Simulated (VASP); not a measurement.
# Co (P6_3/mmc) in VASP: further runs, part 2 of 2

VASP 6.6.1.

### 4 Single point, PBEsol, collinear spin, ferromagnetic start

File INCAR:

```
PREC = Accurate
ENCUT = 520
EDIFF = 1E-6
ISMEAR = 0
SIGMA = 0.15
LREAL = False
LASPH = True
NELM = 150
ALGO = Normal
ISIF = 2
LWAVE = False
LCHARG = False
ISPIN = 2
MAGMOM = 1.79 1.79
LORBIT = 11
LMAXMIX = 4
GGA = PS
NBANDS = 20
```

File KPOINTS:

```
regular mesh
0
Gamma
  21 21 12
```

File POSCAR:

```
Co
1.0
    2.4310000000      0.0000000000      0.0000000000
   -1.2155000000      2.1053077566      0.0000000000
    0.0000000000      0.0000000000      3.9673513066
Co
2
Direct
    0.3333333333      0.6666666667      0.2500000000
    0.6666666667      0.3333333333      0.7500000000
```

Potentials or basis: VASP PAW PBE potentials, release 64 (Co).

The run is started by

```sh
> cat potpaw_PBE.64/Co/POTCAR > POTCAR
> mpirun -np 1 vasp_std > vasp.out
```

OUTCAR:

```text
PREC = Accurate
   ENCUT = 520
   EDIFF = 1E-6
   ISMEAR = 0
   LREAL = False
   LASPH = True
   NELM = 150
   ISIF = 2
   ISPIN = 2
   LORBIT = 11
   GGA = PS

 ion  position               nearest neighbor table
   1  0.333  0.667  0.250-   2 2.43   2 2.43   2 2.43   2 2.43   2 2.43   2 2.43
   2  0.667  0.333  0.750-   1 2.43   1 2.43   1 2.43   1 2.43   1 2.43   1 2.43

  LATTYP: Found a hexagonal cell.
 ALAT       =     2.4310000000
 C/A-ratio  =     1.6319832606

  Lattice vectors:

 A1 = (   2.4310000000,   0.0000000000,   0.0000000000)
 A2 = (  -1.2155000000,   2.1053077566,   0.0000000000)
 A3 = (   0.0000000000,   0.0000000000,   3.9673513066)

Analysis of symmetry for initial positions (statically):
=====================================================================
 Subroutine PRICEL returns:
 Original cell was already a primitive cell.

 Routine SETGRP: Setting up the symmetry group for a
 hexagonal supercell.

 Subroutine GETGRP returns: Found 24 space group operations
 (whereof 12 operations were pure point group operations)
 out of a pool of 24 trial point group operations.

The static configuration has the point symmetry D_3d.
 The point group associated with its full space group is D_6h.

Analysis of symmetry for dynamics (positions and initial velocities):
=====================================================================
 Subroutine PRICEL returns:
 Original cell was already a primitive cell.

 Routine SETGRP: Setting up the symmetry group for a
 hexagonal supercell.

 Subroutine GETGRP returns: Found 24 space group operations
 (whereof 12 operations were pure point group operations)
 out of a pool of 24 trial point group operations.

The dynamic configuration has the point symmetry D_3d.
 The point group associated with its full space group is D_6h.

Analysis of structural, dynamic, and magnetic symmetry:
=====================================================================
 Subroutine PRICEL returns:
 Original cell was already a primitive cell.

 Routine SETGRP: Setting up the symmetry group for a
 hexagonal supercell.

 Subroutine GETGRP returns: Found 24 space group operations
 (whereof 12 operations were pure point group operations)
 out of a pool of 24 trial point group operations.

The overall configuration has the point symmetry D_3d.
 The point group associated with its full space group is D_6h.

 Subroutine INISYM returns: Found 24 space group operations
 (whereof 12 operations are pure point group operations),
 and found     1 'primitive' translations

----------------------------------------------------------------------------------------

                                     Primitive cell

  volume of cell :      20.3049

  direct lattice vectors                    reciprocal lattice vectors
     2.431000000  0.000000000  0.000000000     0.411353353  0.237494969  0.000000000
    -1.215500000  2.105307757  0.000000000     0.000000000  0.474989938  0.000000000
     0.000000000  0.000000000  3.967351307     0.000000000  0.000000000  0.252057336

  length of vectors
     2.431000000  2.431000000  3.967351307     0.474989938  0.474989938  0.252057336

  position of ions in fractional coordinates (direct lattice)
     0.333333333  0.666666667  0.250000000
     0.666666667  0.333333333  0.750000000

  ion indices of the primitive-cell ions
   primitive index   ion index
                 1           1
[... 68 lines left out ...]
   LNONCOLLINEAR =      F non collinear calculations
   LSORBIT =      F    spin-orbit coupling
   LASPH  =      T    aspherical Exc in radial PAW
   ENCUT  =  520.0 eV  38.22 Ry    6.18 a.u.   4.52  4.52  7.38*2*pi/ulx,y,z
   NELM   =    150;   NELMIN=  2; NELMDL= -5     # of ELM steps
   EDIFF  = 0.1E-05   stopping-criterion for ELM
   LREAL  =      F    real-space projection
   EDIFFG = 0.1E-04   stopping-criterion for IOM
   NSW    =      0    number of steps for IOM
   IBRION =     -1    ionic relax: 0-MD 1-quasi-New 2-CG
   NFREE  =      0    steps in history (QN), initial steepest desc. (CG)
   ISIF   =      2    stress and relaxation
   ISYM   =      2    0-nonsym 1-usesym 2-fastsym
   POTIM  = 0.5000    time-step for ionic-motion
   TEBEG  =    0.0;   TEEND  =   0.0 temperature during run
   PSTRESS=    0.0 pullay stress
   NELECT =      18.0000    total number of electrons
   NUPDOWN=      -1.0000    fix difference up-down
   EMIN   =  10.00;   EMAX   =-10.00  energy-range for DOS
   EFERMI =   0.00;   METHOD = LEGACY
   ISMEAR =     0;   SIGMA  =   0.15  broadening in eV -4-tet -1-fermi 0-gaus
   EFERMI_NEDOS =   21; number of points for ismear=-14 and -15
   IALGO  =     38    algorithm
   IMIX   =      4    mixing-type and parameters
     AMIX     =   0.40;   BMIX     =  1.00
     AMIX_MAG =   1.60;   BMIX_MAG =  1.00
  volume/ion in A,a.u.               =      10.15        68.51
  Fermi-wavevector in a.u.,A,eV,Ry     =   1.572649  2.971877 33.650287  2.473226
  Thomas-Fermi vector in A             =   2.674052
   LORBIT       =     11    0 simple, 1 ext, 2 COOP (PROOUT), +10 PAW based schemes
   GGA     = PS    functional components
   LHFCALC =     F    Hartree Fock is set to
   AEXX    =    0.0000 exact exchange contribution
   IVDW    =     0    specifies the selected vdW correction
   LEPSILON=     F    determine dielectric tensor
   LRPA    =     F    only Hartree local field effects (RPA)
 spin polarized calculation
 Gauss-broadening in eV      SIGMA  =   0.15
  energy-cutoff  :      520.00
  volume of cell :       20.30
 maximum number of plane-waves:       569
 NGX is ok and might be reduce to    18

 number of electron      17.9999977 magnetization       3.0971860

 Free energy of the ion-electron system (eV)
  ---------------------------------------------------
  ext. energy  EPLUGINS =         0.00000000
  ---------------------------------------------------
  free energy    TOTEN  =       -15.47641276 eV

  energy without entropy =      -15.45798746  energy(sigma->0) =      -15.46720011

 E-fermi :  11.0355     XC(G=0): -13.9766

 val. band max:       11.0333814381   @ k =   0.2381   0.0952   0.0000
 cond. band min:      11.0445464818   @ k =   0.4286   0.0000   0.2500
 fundamental gap:      0.0111650437
 Fermi energy:        11.0355059552

 spin component 1

 k-point     1 :       0.0000    0.0000    0.0000
  band No.  band energies     occupation
      1       1.6713      1.00000
      2       5.5687      1.00000
      3       8.3097      1.00000
      4       8.3896      1.00000
      5       8.3896      1.00000
      6       8.7299      1.00000
[... 541 lines left out ...]
     19      37.2166      0.00000
     20      38.5028      0.00000

 [... further k-points ...]

 spin component 2

 k-point     1 :       0.0000    0.0000    0.0000
  band No.  band energies     occupation
      1       1.7424      1.00000
      2       6.4825      1.00000
      3       9.8564      1.00000
      4       9.9421      1.00000
      5       9.9421      1.00000
      6      10.3335      1.00000
[... 541 lines left out ...]
     19      37.4843      0.00000
     20      38.9548      0.00000

 [... further k-points ...]

------------------------ aborting loop because EDIFF is reached ----------------------------------------

  FORCE on cell =-STRESS in cart. coord.  units (eV):
  Direction    XX          YY          ZZ          XY          YZ          ZX
  --------------------------------------------------------------------------------------
  -------------------------------------------------------------------------------------
  Total        0.7106706      0.7106706      0.2528186     -0.0000000      0.0000000      0.0000000
  in kB       56.0760907     56.0760907     19.9488766     -0.0000000      0.0000000      0.0000000
  external PRESSURE =      44.0336860 kB  Pullay stress =       0.0000000 kB

 VOLUME and BASIS-vectors are now :
 -----------------------------------------------------------------------------
  energy-cutoff  :      520.00
  volume of cell :       20.30
      direct lattice vectors                 reciprocal lattice vectors
     2.431000000  0.000000000  0.000000000     0.411353353  0.237494969  0.000000000
    -1.215500000  2.105307757  0.000000000     0.000000000  0.474989938  0.000000000
     0.000000000  0.000000000  3.967351307     0.000000000  0.000000000  0.252057336

 POSITION                                       TOTAL-FORCE (eV/Angst)
 -----------------------------------------------------------------------------------
     -0.00000      1.40354      0.99184         0.000000     -0.000000      0.000000
      1.21550      0.70177      2.97551        -0.000000      0.000000      0.000000
 -----------------------------------------------------------------------------------
    total drift:                               -0.000000     -0.000000     -0.000000

  FREE ENERGIE OF THE ION-ELECTRON SYSTEM (eV)
  ---------------------------------------------------
  free  energy   TOTEN  =       -15.4764127641 eV

  energy  without entropy=      -15.4579874595  energy(sigma->0) =      -15.46720011

 total charge

# of ion       s       p       d       tot
------------------------------------------
    1        0.518   0.585   7.307   8.410
    2        0.518   0.585   7.307   8.410
--------------------------------------------------
tot          1.035   1.170  14.613  16.819

 magnetization (x)

# of ion       s       p       d       tot
------------------------------------------
    1       -0.015  -0.052   1.619   1.552
    2       -0.015  -0.052   1.619   1.552
--------------------------------------------------
tot         -0.031  -0.103   3.238   3.104
```

OSZICAR:

```text
N       E                     dE             d eps       ncg     rms          rms(c)
DAV:   1     0.827033714563E+02    0.82703E+02   -0.78806E+03 28644   0.121E+03
DAV:   2    -0.134803827228E+02   -0.96184E+02   -0.86479E+02 27280   0.218E+02
DAV:   3    -0.179067340046E+02   -0.44264E+01   -0.42412E+01 30372   0.562E+01
DAV:   4    -0.179735221767E+02   -0.66788E-01   -0.66737E-01 33292   0.608E+00
DAV:   5    -0.179753973897E+02   -0.18752E-02   -0.18751E-02 31216   0.972E-01    0.169E+01
DAV:   6    -0.158770638107E+02    0.20983E+01   -0.76476E+00 30648   0.588E+01    0.687E+00
DAV:   7    -0.155201031303E+02    0.35696E+00   -0.11315E+00 32436   0.203E+01    0.401E+00
DAV:   8    -0.154939593156E+02    0.26144E-01   -0.15293E-02 37108   0.118E+00    0.192E+00
DAV:   9    -0.154768558707E+02    0.17103E-01   -0.21691E-03 46276   0.873E-01    0.569E-01
DAV:  10    -0.154764609199E+02    0.39495E-03   -0.75410E-04 36988   0.392E-01    0.890E-02
DAV:  11    -0.154764204365E+02    0.40483E-04   -0.31108E-05 38884   0.586E-02    0.315E-02
DAV:  12    -0.154764128366E+02    0.75998E-05   -0.42184E-06 30964   0.176E-02    0.173E-02
DAV:  13    -0.154764127641E+02    0.72587E-07   -0.18900E-06 24432   0.175E-02
   1 F= -.15476413E+02 E0= -.15467200E+02  d E =-.184253E-01  mag=     3.0980
```

Run time: 3.5 min. Hardware: 1 thread of AMD EPYC (Zen 3), shared host; peak memory 0.26 GiB.

Results:

```yaml
Free_energy: -15.4764 eV
Pressure: 4.4 GPa
Net_moment: 3.10 μB per cell
Site_moments: Co +1.55 μB
Valence_electrons_inside_the_program's_atomic_spheres: Co 8.41
```

Stress tensor (GPa, compression positive):
```
5.61 0.00 0.00
0.00 5.61 0.00
0.00 0.00 1.99
```

Levels at points of the mesh, in eV from the Fermi level:
Spin up:
| k point | band 7 | band 8 | band 9 | band 10 | band 11 | band 12 | band 13 | band 14 |
| --- | --- | --- | --- | --- | --- | --- | --- | --- |
| (0.00, 0.00, 0.00) | -2.31 | -1.88 | -1.88 | -0.69 | -0.69 | -0.27 | 6.82 | 22.61 |
| (0.00, 0.00, 0.50) | -2.71 | -2.71 | -1.03 | -1.03 | -1.03 | -1.03 | 15.52 | 15.52 |
Spin down:
```csv
k point,band 5,band 6,band 7,band 8,band 9,band 10
"(0.00, 0.00, 0.00)",-1.09,-0.70,-0.70,-0.24,-0.19,-0.19
"(0.00, 0.00, 0.50)",-1.15,-1.15,-1.15,-1.15,0.74,0.74
```

Caveat: the cell stands under pressure; the PAW data sets were made with another functional, which shifts forces and pressure a little.

### 5 Overview

| cell | gap on the mesh (eV) | pressure (GPa) | moment (μB) |
| --- | --- | --- | --- |
| a = 2.382, b = 2.382, c = 4.126 Å, angles 90.0, 90.0, 120.0°, 2 atoms | none | 6.6 | 3.14 |
| a = 2.480, b = 2.480, c = 3.809 Å, angles 90.0, 90.0, 120.0°, 2 atoms | none | 5.2 | 3.06 |
| a = 2.431, b = 2.431, c = 3.967 Å, angles 90.0, 90.0, 120.0°, 2 atoms | none | 4.4 | 3.10 |

Alike in all rows: task single point; level PBEsol; potentials or basis VASP PAW PBE potentials, release 64 (Co); spin collinear, ferromagnetic start; k mesh 21 × 21 × 12; cutoff (eV) 520; smearing gaussian 0.15 eV.

Caveats: the PAW data sets were made with another functional, which shifts forces and pressure a little; the stress differs along the axes, from -10 to 15 GPa (at least some runs); the stress differs along the axes, from -1 to 17 GPa (at least some runs); the cell stands under pressure (at least some runs).

Absolute energies hang on the potentials; compare differences alone.
